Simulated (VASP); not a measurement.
# SrO (Fm-3m) in VASP: single point with PBE0

Aim: the single point of SrO with PBE0.

Everything below comes from runs of VASP 6.6.1. Logs are shortened: lines on timing, memory, paths and dates and some standing lists are left out, and cuts for length are marked.

### Step 1. The cell of the first run

Symmetry: Fm-3m, No. 225, cubic system. Conventional cell: a = 5.133 Å, b = 5.133 Å, c = 5.133 Å, α = 90.00°, β = 90.00°, γ = 90.00°. Sr (site symmetry m-3m) has 6 O at 2.57 Å within 3.4 Å. Within 3.4 Å of O (site symmetry m-3m) lie 6 Sr at 2.57 Å.

### Step 2. Single point, PBE0

POSCAR

```
SrO
1.0
    0.0000000000      2.5663000000      2.5663000000
    2.5663000000      0.0000000000      2.5663000000
    2.5663000000      2.5663000000      0.0000000000
Sr O
1 1
Direct
    0.5000000000      0.5000000000      0.5000000000
    0.0000000000      0.0000000000      0.0000000000
```

INCAR.step1

```
SYSTEM = SrO
PREC = Accurate
ENCUT = 520
EDIFF = 1E-5
ISMEAR = 0
SIGMA = 0.01
LREAL = .False.
LASPH = .True.
NELM = 120
ALGO = Normal
ISIF = 2
LWAVE = .True.
LCHARG = .False.
NBANDS = 15
GGA = PE
GGA_COMPAT = .False.
```

INCAR.step2

```
SYSTEM = SrO
PREC = Accurate
ENCUT = 520
EDIFF = 1E-6
ISMEAR = 0
SIGMA = 0.01
LREAL = .False.
LASPH = .True.
NELM = 120
ALGO = Normal
ISIF = 2
LWAVE = .False.
LCHARG = .False.
GGA = PE
LHFCALC = .True.
AEXX = 0.25
PRECFOCK = Normal
NBANDS = 15
ISTART = 1
GGA_COMPAT = .False.
```

KPOINTS

```
regular mesh
0
Gamma
  4 4 4
  0 0 0
```

Potentials or basis: VASP PAW PBE potentials, release 64 (Sr_sv, O).

Run with:

```
$ cat potpaw_PBE.64/Sr_sv/POTCAR potpaw_PBE.64/O/POTCAR > POTCAR
$ cp INCAR.step1 INCAR
$ mpirun -np 1 vasp_std > vasp.out
$ cp INCAR.step2 INCAR
$ mpirun -np 1 vasp_std > vasp.out
```

OUTCAR:

```text
SYSTEM = SrO
   PREC = Accurate
   ENCUT = 520
   EDIFF = 1E-6
   ISMEAR = 0
   LREAL = .False.
   LASPH = .True.
   NELM = 120
   ISIF = 2
   GGA = PE
   LHFCALC = .True.
   AEXX = 0.25
   PRECFOCK = Normal
   ISTART = 1

 ion  position               nearest neighbor table
   1  0.500  0.500  0.500-   2 2.57   2 2.57   2 2.57   2 2.57   2 2.57   2 2.57
   2  0.000  0.000  0.000-   1 2.57   1 2.57   1 2.57   1 2.57   1 2.57   1 2.57

  LATTYP: Found a face centered cubic cell.
 ALAT       =     5.1326000000

  Lattice vectors:

 A1 = (   0.0000000000,   2.5663000000,   2.5663000000)
 A2 = (   2.5663000000,   0.0000000000,   2.5663000000)
 A3 = (   2.5663000000,   2.5663000000,   0.0000000000)

Analysis of symmetry for initial positions (statically):
=====================================================================
 Subroutine PRICEL returns:
 Original cell was already a primitive cell.

 Routine SETGRP: Setting up the symmetry group for a
 face centered cubic supercell.

 Subroutine GETGRP returns: Found 48 space group operations
 (whereof 48 operations were pure point group operations)
 out of a pool of 48 trial point group operations.

The static configuration has the point symmetry O_h .

Analysis of symmetry for dynamics (positions and initial velocities):
=====================================================================
 Subroutine PRICEL returns:
 Original cell was already a primitive cell.

 Routine SETGRP: Setting up the symmetry group for a
 face centered cubic supercell.

 Subroutine GETGRP returns: Found 48 space group operations
 (whereof 48 operations were pure point group operations)
 out of a pool of 48 trial point group operations.

The dynamic configuration has the point symmetry O_h .

 Subroutine INISYM returns: Found 48 space group operations
 (whereof 48 operations are pure point group operations),
 and found     1 'primitive' translations

----------------------------------------------------------------------------------------

                                     Primitive cell

  volume of cell :      33.8028

  direct lattice vectors                    reciprocal lattice vectors
     0.000000000  2.566300000  2.566300000    -0.194833028  0.194833028  0.194833028
     2.566300000  0.000000000  2.566300000     0.194833028 -0.194833028  0.194833028
     2.566300000  2.566300000  0.000000000     0.194833028  0.194833028 -0.194833028

  length of vectors
     3.629296265  3.629296265  3.629296265     0.337460704  0.337460704  0.337460704

[... 83 lines left out ...]
     AMIX_MAG =   1.60;   BMIX_MAG =  1.00
  volume/ion in A,a.u.               =      16.90       114.06
  Fermi-wavevector in a.u.,A,eV,Ry     =   1.275843  2.410995 22.147245  1.627777
  Thomas-Fermi vector in A             =   2.408533
   LORBIT       =      0    0 simple, 1 ext, 2 COOP (PROOUT), +10 PAW based schemes
   GGA     = PE    functional components
   LHFCALC =     T    Hartree Fock is set to
   PRECFOCK=normal    Normal, Fast or Accurate (Low or Medium for compatibility)
   ENCUT4O =  -1.0   cutoff for four orbital integrals eV
   NKREDX  =     1    reduce k-point grid by
   NKREDY  =     1    reduce k-point grid by
   NKREDZ  =     1    reduce k-point grid by
   AEXX    =    0.2500 exact exchange contribution
   HFSCREEN=    0.0000 screening length (either q_TF or 0.3 A-1)
   HFSCREENC=   0.0000 screening length for correlation (either q_TF or 0.3 A-1)
   ENCUTFOCK=  -1.0 apply spherical cutoff to Coloumb kernel
   IVDW    =     0    specifies the selected vdW correction
   LEPSILON=     F    determine dielectric tensor
   LRPA    =     F    only Hartree local field effects (RPA)
 non-spin polarized calculation
 Gauss-broadening in eV      SIGMA  =   0.01
  energy-cutoff  :      520.00
  volume of cell :       33.80
 maximum number of plane-waves:       941
 NGX is ok and might be reduce to    28

 number of electron      15.9999996 magnetization

 Free energy of the ion-electron system (eV)
  ---------------------------------------------------
  ext. energy  EPLUGINS =         0.00000000
  ---------------------------------------------------
  free energy    TOTEN  =       -14.78497804 eV

  energy without entropy =      -14.78497804  energy(sigma->0) =      -14.78497804

 E-fermi :   0.3241     XC(G=0):  -7.9033

 val. band max:        0.2143116273   @ k =   0.0000   0.0000   0.0000
 cond. band min:       5.7168785183   @ k =   0.5000   0.5000   0.0000
 fundamental gap:      5.5025668910
 Fermi energy:         0.3240576799

 k-point     1 :       0.0000    0.0000    0.0000
  band No.  band energies     occupation
      1     -34.1117      2.00000
      2     -16.3680      2.00000
      3     -14.4433      2.00000
      4     -14.4433      2.00000
      5     -14.4433      2.00000
      6       0.2143      2.00000
      7       0.2143      2.00000
      8       0.2143      2.00000
      9       6.4733      0.00000
     10       8.8858      0.00000
     11       8.8858      0.00000
     12       8.8858      0.00000
     13      11.1581      0.00000
     14      11.1581      0.00000
[... 113 lines left out ...]
      2     -16.8991      2.00000
      3     -15.1753      2.00000
      4     -15.1753      2.00000
      5     -14.0046      2.00000
      6      -1.0054      2.00000
      7      -0.2508      2.00000
      8      -0.2508      2.00000
      9       8.6445      0.00000
     10       8.6445      0.00000
     11      11.4829      0.00000
     12      14.1607      0.00000
     13      14.4256      0.00000
     14      15.7398      0.00000
     15      17.6877      0.00000

------------------------ aborting loop because EDIFF is reached ----------------------------------------

  FORCE on cell =-STRESS in cart. coord.  units (eV):
  Direction    XX          YY          ZZ          XY          YZ          ZX
  --------------------------------------------------------------------------------------
  -------------------------------------------------------------------------------------
  Total        0.3334647      0.3334647      0.3334647      0.0000000     -0.0000000      0.0000000
  in kB       15.8054976     15.8054976     15.8054976      0.0000000     -0.0000000      0.0000000
  external PRESSURE =      15.8054976 kB  Pullay stress =       0.0000000 kB

 VOLUME and BASIS-vectors are now :
 -----------------------------------------------------------------------------
  energy-cutoff  :      520.00
  volume of cell :       33.80
      direct lattice vectors                 reciprocal lattice vectors
     0.000000000  2.566300000  2.566300000    -0.194833028  0.194833028  0.194833028
     2.566300000  0.000000000  2.566300000     0.194833028 -0.194833028  0.194833028
     2.566300000  2.566300000  0.000000000     0.194833028  0.194833028 -0.194833028

 POSITION                                       TOTAL-FORCE (eV/Angst)
 -----------------------------------------------------------------------------------
      2.56630      2.56630      2.56630         0.000000     -0.000000     -0.000000
      0.00000      0.00000      0.00000         0.000000      0.000000      0.000000
 -----------------------------------------------------------------------------------
    total drift:                               -0.000000     -0.000000     -0.000000

  FREE ENERGIE OF THE ION-ELECTRON SYSTEM (eV)
  ---------------------------------------------------
  free  energy   TOTEN  =       -14.7849780360 eV

  energy  without entropy=      -14.7849780360  energy(sigma->0) =      -14.78497804
```

OUTCAR.step1:

```text
SYSTEM = SrO
   PREC = Accurate
   ENCUT = 520
   EDIFF = 1E-5
   ISMEAR = 0
   LREAL = .False.
   LASPH = .True.
[... 347 lines left out ...]
      2.56630      2.56630      2.56630         0.000000     -0.000000      0.000000
      0.00000      0.00000      0.00000        -0.000000      0.000000     -0.000000
 -----------------------------------------------------------------------------------
    total drift:                                0.000000      0.000000      0.000000

  FREE ENERGIE OF THE ION-ELECTRON SYSTEM (eV)
  ---------------------------------------------------
  free  energy   TOTEN  =       -12.0333908136 eV

  energy  without entropy=      -12.0333908136  energy(sigma->0) =      -12.03339081
```

OSZICAR.step1:

```text
N       E                     dE             d eps       ncg     rms          rms(c)
DAV:   1     0.631921936216E+02    0.63192E+02   -0.77520E+03   240   0.100E+03
DAV:   2    -0.103334948639E+02   -0.73526E+02   -0.68031E+02   317   0.224E+02
DAV:   3    -0.142127209737E+02   -0.38792E+01   -0.38644E+01   382   0.402E+01
DAV:   4    -0.142406003995E+02   -0.27879E-01   -0.27879E-01   276   0.331E+00
DAV:   5    -0.142409435149E+02   -0.34312E-03   -0.34311E-03   319   0.240E-01    0.166E+01
DAV:   6    -0.121767516544E+02    0.20642E+01   -0.66798E+00   240   0.194E+01    0.197E+01
DAV:   7    -0.120422454638E+02    0.13451E+00   -0.29588E-01   268   0.474E+00    0.114E+01
DAV:   8    -0.120312377146E+02    0.11008E-01   -0.11422E-01   282   0.335E+00    0.463E-01
DAV:   9    -0.120327418626E+02   -0.15041E-02   -0.55825E-03   306   0.468E-01    0.229E-01
DAV:  10    -0.120332263839E+02   -0.48452E-03   -0.44199E-04   247   0.194E-01    0.893E-02
DAV:  11    -0.120333737455E+02   -0.14736E-03   -0.14169E-04   240   0.868E-02    0.286E-02
DAV:  12    -0.120333905274E+02   -0.16782E-04   -0.28015E-05   239   0.385E-02    0.295E-02
DAV:  13    -0.120333908136E+02   -0.28623E-06   -0.15486E-06   190   0.112E-02
   1 F= -.12033391E+02 E0= -.12033391E+02  d E =-.400957E-50
```

Wall time 7.5 min (1 thread of Intel Xeon (Emerald Rapids), shared host); peak memory 0.17 GiB.

Results:

| Property | Result |
| --- | --- |
| Free energy | -14.7850 eV |
| Pressure | 1.6 GPa |
| Band gap on the k mesh | 5.50 eV (least direct gap 5.60 eV) |

Levels at points of the mesh, in eV from the valence-band top:
```
           k point  band 6  band 7  band 8  band 9  band 10  band 11
(0.00, 0.00, 0.00)    0.00    0.00    0.00    6.26     8.67     8.67
(0.50, 0.00, 0.00)   -2.30   -1.22   -1.22    9.06    10.79    11.54
(0.50, 0.50, 0.00)   -0.48   -0.10   -0.10    5.50    10.40    12.89
```

Caveat: the k points lie up to 0.53 Å⁻¹ apart; the PAW data sets were made with another functional, which shifts forces and pressure a little.
